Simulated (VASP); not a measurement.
# Si (Fd-3m) in VASP: further runs

The runs below take Si through single point, with r2SCAN+rVV10.

Program: VASP 6.6.1. These are calculated values, not measurements. Logs are shortened: lines on timing, memory, paths and dates and some standing lists are left out, and cuts for length are marked.

**1. The cell of the first run**

It takes space group Fd-3m (No. 227, cubic). The conventional cell has a = 5.435 Å, b = 5.435 Å, c = 5.435 Å, α = 90.00°, β = 90.00°, γ = 90.00°. Si (site symmetry -43m) has 4 Si at 2.35 Å within 3.1 Å.

**2. Single point, r2SCAN+rVV10**

POSCAR reads:

```
Si
1.0
    0.0000000000      2.7176467021      2.7176467021
    2.7176467021      0.0000000000      2.7176467021
    2.7176467021      2.7176467021      0.0000000000
Si
2
Direct
    0.0000000000      0.0000000000      0.0000000000
    0.2500000000      0.2500000000      0.2500000000
```

INCAR.step1 reads:

```
PREC = Accurate
ENCUT = 550
ISMEAR = 0
SIGMA = 0.02
LREAL = False
LASPH = True
NELM = 120
NBANDS = 11
GGA = PE
ALGO = Normal
EDIFF = 1E-5
LWAVE = True
LCHARG = False
GGA_COMPAT = False
```

INCAR.step2 reads:

```
PREC = Accurate
ENCUT = 550
EDIFF = 1E-6
ISMEAR = 0
SIGMA = 0.02
LREAL = False
LASPH = True
NELM = 120
ALGO = Normal
ISIF = 2
LWAVE = False
LCHARG = False
METAGGA = R2SCAN
LMIXTAU = True
LUSE_VDW = True
IVDW_NL = 2
BPARAM = 11.95
CPARAM = 0.0093
NBANDS = 11
ISTART = 1
GGA_COMPAT = False
```

KPOINTS reads:

```
Automatic mesh
0
Gamma
  10 10 10
```

Potentials or basis: VASP PAW PBE potentials, release 64 (Si).

On the command line:

```bash
cat potpaw_PBE.64/Si/POTCAR > POTCAR
cp INCAR.step1 INCAR
mpirun -np 1 vasp_std > vasp.out
cp INCAR.step2 INCAR
mpirun -np 1 vasp_std > vasp.out
```

OUTCAR:

```text
PREC = Accurate
   ENCUT = 550
   EDIFF = 1E-6
   ISMEAR = 0
   LREAL = False
   LASPH = True
   NELM = 120
   ISIF = 2
   METAGGA = R2SCAN
   IVDW_NL = 2
   BPARAM = 11.95
   ISTART = 1

 ion  position               nearest neighbor table
   1  0.000  0.000  0.000-   2 2.35   2 2.35   2 2.35   2 2.35
   2  0.250  0.250  0.250-   1 2.35   1 2.35   1 2.35   1 2.35

  LATTYP: Found a face centered cubic cell.
 ALAT       =     5.4352934042

  Lattice vectors:

 A1 = (   0.0000000000,   2.7176467021,   2.7176467021)
 A2 = (   2.7176467021,   0.0000000000,   2.7176467021)
 A3 = (   2.7176467021,   2.7176467021,   0.0000000000)

Analysis of symmetry for initial positions (statically):
=====================================================================
 Subroutine PRICEL returns:
 Original cell was already a primitive cell.

 Routine SETGRP: Setting up the symmetry group for a
 face centered cubic supercell.

 Subroutine GETGRP returns: Found 48 space group operations
 (whereof 24 operations were pure point group operations)
 out of a pool of 48 trial point group operations.

The static configuration has the point symmetry T_d .
 The point group associated with its full space group is O_h .

Analysis of symmetry for dynamics (positions and initial velocities):
=====================================================================
 Subroutine PRICEL returns:
 Original cell was already a primitive cell.

 Routine SETGRP: Setting up the symmetry group for a
 face centered cubic supercell.

 Subroutine GETGRP returns: Found 48 space group operations
 (whereof 24 operations were pure point group operations)
 out of a pool of 48 trial point group operations.

The dynamic configuration has the point symmetry T_d .
 The point group associated with its full space group is O_h .

 Subroutine INISYM returns: Found 48 space group operations
 (whereof 24 operations are pure point group operations),
 and found     1 'primitive' translations

----------------------------------------------------------------------------------------

                                     Primitive cell

  volume of cell :      40.1429

  direct lattice vectors                    reciprocal lattice vectors
     0.000000000  2.717646702  2.717646702    -0.183982708  0.183982708  0.183982708
     2.717646702  0.000000000  2.717646702     0.183982708 -0.183982708  0.183982708
     2.717646702  2.717646702  0.000000000     0.183982708  0.183982708 -0.183982708

  length of vectors
     3.843332824  3.843332824  3.843332824     0.318667398  0.318667398  0.318667398

  position of ions in fractional coordinates (direct lattice)
     0.000000000  0.000000000  0.000000000
     0.250000000  0.250000000  0.250000000

  ion indices of the primitive-cell ions
   primitive index   ion index
                 1           1
                 2           2

----------------------------------------------------------------------------------------

 KPOINTS: Automatic mesh

Automatic generation of k-mesh.
 Grid dimensions read from file:
 generate k-points for:   10   10   10

 Generating k-lattice:

  Cartesian coordinates                     Fractional coordinates (reciprocal lattice)
    -0.018398271  0.018398271  0.018398271     0.100000000  0.000000000  0.000000000
     0.018398271 -0.018398271  0.018398271     0.000000000  0.100000000  0.000000000
     0.018398271  0.018398271 -0.018398271     0.000000000  0.000000000  0.100000000

  Length of vectors
     0.031866740  0.031866740  0.031866740

  Shift w.r.t. Gamma in fractional coordinates (k-lattice)
     0.000000000  0.000000000  0.000000000

 Subroutine IBZKPT returns following result:
 ===========================================

 Found     47 irreducible k-points:

 Following reciprocal coordinates:
            Coordinates               Weight
  0.000000  0.000000  0.000000      1.000000
  0.100000  0.000000  0.000000      8.000000
  0.200000  0.000000  0.000000      8.000000
  0.300000  0.000000  0.000000      8.000000
  0.400000  0.000000  0.000000      8.000000
  0.500000  0.000000  0.000000      4.000000
[... 16 lines left out ...]
  0.300000  0.300000  0.000000      6.000000
  0.400000  0.300000  0.000000     24.000000
 [... further k-points ...]
   k-points           NKPTS =     47   k-points in BZ     NKDIM =     47   number of bands    NBANDS=     11
   number of dos      NEDOS =    301   number of ions     NIONS =      2
   total plane-waves  NPLWV =  27000
   dimension x,y,z NGX =    30 NGY =   30 NGZ =   30
   dimension x,y,z NGXF=    60 NGYF=   60 NGZF=   60
   ions per type =               2
   NGX,Y,Z   is equivalent  to a cutoff of  12.98, 12.98, 12.98 a.u.
   NGXF,Y,Z  is equivalent  to a cutoff of  25.95, 25.95, 25.95 a.u.
 SYSTEM =  unknown system
   PREC   = accura    normal or accurate (medium, high low for compatibility)
   ISTART =      1    job   : 0-new  1-cont  2-samecut
   ICHARG =      0    charge: 1-file 2-atom 10-const
   ISPIN  =      1    spin polarized calculation?
   LNONCOLLINEAR =      F non collinear calculations
   LSORBIT =      F    spin-orbit coupling
   LASPH  =      T    aspherical Exc in radial PAW
   ENCUT  =  550.0 eV  40.42 Ry    6.36 a.u.   7.35  7.35  7.35*2*pi/ulx,y,z
   NELM   =    120;   NELMIN=  2; NELMDL=  0     # of ELM steps
   EDIFF  = 0.1E-05   stopping-criterion for ELM
   LREAL  =      F    real-space projection
   EDIFFG = 0.1E-04   stopping-criterion for IOM
   NSW    =      0    number of steps for IOM
   IBRION =     -1    ionic relax: 0-MD 1-quasi-New 2-CG
   NFREE  =      0    steps in history (QN), initial steepest desc. (CG)
   ISIF   =      2    stress and relaxation
   ISYM   =      2    0-nonsym 1-usesym 2-fastsym
   POTIM  = 0.5000    time-step for ionic-motion
   TEBEG  =    0.0;   TEEND  =   0.0 temperature during run
   PSTRESS=    0.0 pullay stress
   NELECT =       8.0000    total number of electrons
   NUPDOWN=      -1.0000    fix difference up-down
   EMIN   =  10.00;   EMAX   =-10.00  energy-range for DOS
   EFERMI =   0.00;   METHOD = LEGACY
   ISMEAR =     0;   SIGMA  =   0.02  broadening in eV -4-tet -1-fermi 0-gaus
   EFERMI_NEDOS =   21; number of points for ismear=-14 and -15
   IALGO  =     38    algorithm
   IMIX   =      4    mixing-type and parameters
     AMIX     =   0.40;   BMIX     =  1.00
     AMIX_MAG =   1.60;   BMIX_MAG =  1.00
  volume/ion in A,a.u.               =      20.07       135.45
  Fermi-wavevector in a.u.,A,eV,Ry     =   0.956244  1.807038 12.441190  0.914402
  Thomas-Fermi vector in A             =   2.085154
   LORBIT       =      0    0 simple, 1 ext, 2 COOP (PROOUT), +10 PAW based schemes
   METAGGA = R2SCAN    functional components
   LHFCALC =     F    Hartree Fock is set to
   AEXX    =    0.0000 exact exchange contribution
   IVDW_NL    =     2    kernel type
   BPARAM     =11.9500
   IVDW    =     0    specifies the selected vdW correction
   LEPSILON=     F    determine dielectric tensor
   LRPA    =     F    only Hartree local field effects (RPA)
 non-spin polarized calculation
 Gauss-broadening in eV      SIGMA  =   0.02
  energy-cutoff  :      550.00
  volume of cell :       40.14
 maximum number of plane-waves:      1243
 NGX is ok and might be reduce to    30

 number of electron       8.0000001 magnetization

 Free energy of the ion-electron system (eV)
  ---------------------------------------------------
  ext. energy  EPLUGINS =         0.00000000
  ---------------------------------------------------
  free energy    TOTEN  =       -17.40380530 eV

  energy without entropy =      -17.40380530  energy(sigma->0) =      -17.40380530

 E-fermi :   5.8346     XC(G=0):  -9.8834

 val. band max:        5.7111972611   @ k =   0.0000   0.0000   0.0000
 cond. band min:       6.4608523426   @ k =   0.4000   0.4000   0.0000
 fundamental gap:      0.7496550815
 Fermi energy:         5.8346030554

 k-point     1 :       0.0000    0.0000    0.0000
  band No.  band energies     occupation
      1      -6.8078      2.00000
      2       5.7112      2.00000
      3       5.7112      2.00000
      4       5.7112      2.00000
      5       8.4598      0.00000
      6       8.4598      0.00000
      7       8.4598      0.00000
      8       9.6621      0.00000
      9      13.8302      0.00000
     10      13.8302      0.00000
     11      14.3143      0.00000

 k-point     2 :       0.1000    0.0000    0.0000
  band No.  band energies     occupation
      1      -6.6701      2.00000
      2       4.5425      2.00000
      3       5.5017      2.00000
      4       5.5017      2.00000
      5       8.5474      0.00000
      6       8.7691      0.00000
      7       8.7691      0.00000
      8      10.5400      0.00000
      9      13.4721      0.00000
     10      13.4721      0.00000
     11      14.8598      0.00000

 k-point     3 :       0.2000    0.0000    0.0000
  band No.  band energies     occupation
      1      -6.2635      2.00000
      2       2.6004      2.00000
      3       5.0983      2.00000
      4       5.0983      2.00000
      5       8.2395      0.00000
      6       9.3080      0.00000
      7       9.3080      0.00000
      8      12.3388      0.00000
      9      13.1598      0.00000
     10      13.1598      0.00000
     11      15.5061      0.00000

 k-point     4 :       0.3000    0.0000    0.0000
  band No.  band energies     occupation
      1      -5.6161      2.00000
      2       0.7263      2.00000
      3       4.7423      2.00000
      4       4.7423      2.00000
      5       7.8875      0.00000
      6       9.4882      0.00000
      7       9.4882      0.00000
      8      13.7496      0.00000
      9      13.7496      0.00000
     10      13.9400      0.00000
     11      15.2788      0.00000
[... 239 lines left out ...]
 k-point    22 :      -0.2000    0.2000    0.0000
  band No.  band energies     occupation
      1      -5.3887      2.00000
      2       1.0714      2.00000
      3       2.5788      2.00000
      4       4.8140      2.00000
      5       8.8961      0.00000
      6       9.9808      0.00000
      7      10.3562      0.00000
      8      11.9211      0.00000
      9      12.1876      0.00000
     10      17.1519      0.00000
     11      17.2369      0.00000

 k-point    23 :       0.3000    0.3000    0.0000
  band No.  band energies     occupation
      1      -5.1774      2.00000
      2       1.1482      2.00000
      3       3.3579      2.00000
      4       3.3579      2.00000
      5       6.7455      0.00000
      6       8.3774      0.00000
      7      12.8113      0.00000
      8      12.8113      0.00000
      9      15.5852      0.00000
     10      15.6755      0.00000
     11      18.9607      0.00000

 k-point    24 :       0.4000    0.3000    0.0000
  band No.  band energies     occupation
      1      -4.5321      2.00000
      2       0.0849      2.00000
      3       2.7143      2.00000
      4       3.1410      2.00000
      5       6.9422      0.00000
      6       8.1957      0.00000
      7      13.1631      0.00000
      8      13.2478      0.00000
      9      16.7653      0.00000
     10      17.2978      0.00000
     11      18.6394      0.00000

 [... further k-points ...]
[... 5 lines left out ...]
  --------------------------------------------------------------------------------------
  -------------------------------------------------------------------------------------
  Total       -0.0521445     -0.0521445     -0.0521445      0.0000000      0.0000000     -0.0000000
  in kB       -2.0811820     -2.0811820     -2.0811820      0.0000000      0.0000000     -0.0000000
  external PRESSURE =      -2.0811820 kB  Pullay stress =       0.0000000 kB

 VOLUME and BASIS-vectors are now :
 -----------------------------------------------------------------------------
  energy-cutoff  :      550.00
  volume of cell :       40.14
      direct lattice vectors                 reciprocal lattice vectors
     0.000000000  2.717646702  2.717646702    -0.183982708  0.183982708  0.183982708
     2.717646702  0.000000000  2.717646702     0.183982708 -0.183982708  0.183982708
     2.717646702  2.717646702  0.000000000     0.183982708  0.183982708 -0.183982708

 POSITION                                       TOTAL-FORCE (eV/Angst)
 -----------------------------------------------------------------------------------
      0.00000      0.00000      0.00000         0.000000      0.000000     -0.000000
      1.35882      1.35882      1.35882        -0.000000     -0.000000      0.000000
 -----------------------------------------------------------------------------------
    total drift:                               -0.000000     -0.000000     -0.000000

  FREE ENERGIE OF THE ION-ELECTRON SYSTEM (eV)
  ---------------------------------------------------
  free  energy   TOTEN  =       -17.4038053029 eV

  energy  without entropy=      -17.4038053029  energy(sigma->0) =      -17.40380530
```

It took 3.1 min on 1 thread of Intel Xeon 8481C, shared host; peak memory 0.28 GiB.

What came out:

| Property | Result |
| --- | --- |
| Free energy | -17.4038 eV |
| Pressure | -0.2 GPa |
| Band gap on the k mesh | 0.75 eV (least direct gap 2.75 eV) |

Levels at points of the mesh, in eV from the valence-band top:
| k point | band 1 | band 2 | band 3 | band 4 | band 5 | band 6 | band 7 | band 8 | band 9 |
| --- | --- | --- | --- | --- | --- | --- | --- | --- | --- |
| (0.00, 0.00, 0.00) | -12.52 | 0.00 | 0.00 | 0.00 | 2.75 | 2.75 | 2.75 | 3.95 | 8.12 |
| (0.50, 0.00, 0.00) | -10.07 | -7.27 | -1.27 | -1.27 | 1.86 | 3.57 | 3.57 | 8.26 | 11.15 |
| (0.50, 0.50, 0.00) | -8.15 | -8.15 | -3.01 | -3.01 | 0.89 | 0.89 | 10.86 | 10.86 | 11.60 |

Caveat: the PAW data sets were made with another functional, which shifts forces and pressure a little. A k mesh can miss the band edges.

[end of part 1 of 2]
